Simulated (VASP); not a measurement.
A run of VASP 6.6.1:

INCAR

```
PREC     = Accurate       # precision mode
ENCUT    = 600            # plane-wave cutoff, eV
EDIFF    = 1E-6           # SCF threshold, eV
ISMEAR   = 0              # smearing method
SIGMA    = 0.02           # smearing width, eV
LREAL    = F              # projectors in reciprocal space
LASPH    = T              # aspherical terms in the spheres
NELM     = 120            # most SCF steps
ALGO     = Normal         # electronic algorithm
ISIF     = 2              # what is computed and relaxed
LWAVE    = F              # write WAVECAR
LCHARG   = F              # write CHGCAR
GGA      = PE             # functional
NBANDS   = 26             # bands
GGA_COMPAT= F
```

The input KPOINTS:

```
Automatic mesh
0
Gamma
  12 12 6
```

The input POSCAR:

```
ZnO
1.0
    3.1873714598      0.0000000000      0.0000000000
   -1.5936857299      2.7603446555      0.0000000000
    0.0000000000      0.0000000000      5.1527903566
Zn O
2 2
Direct
    0.3333333333      0.6666666667      0.0022518053
    0.6666666667      0.3333333333      0.5022518053
    0.3333333333      0.6666666667      0.3807481947
    0.6666666667      0.3333333333      0.8807481947
```

Potentials or basis: VASP PAW PBE potentials, release 64 (Zn, O).

Launch:

```sh
$ cat potpaw_PBE.64/Zn/POTCAR potpaw_PBE.64/O/POTCAR > POTCAR
$ mpirun -np 1 vasp_std > vasp.out
```

Hardware: 1 thread of Intel Xeon 8481C, with other jobs on the host.

Problem. How long does it take, and how much memory?

Solution. Wall time 2.1 min on 1 thread of Intel Xeon 8481C, with other jobs on the host, peak memory 0.23 GiB. Counts: scf iterations 15, k points 76.
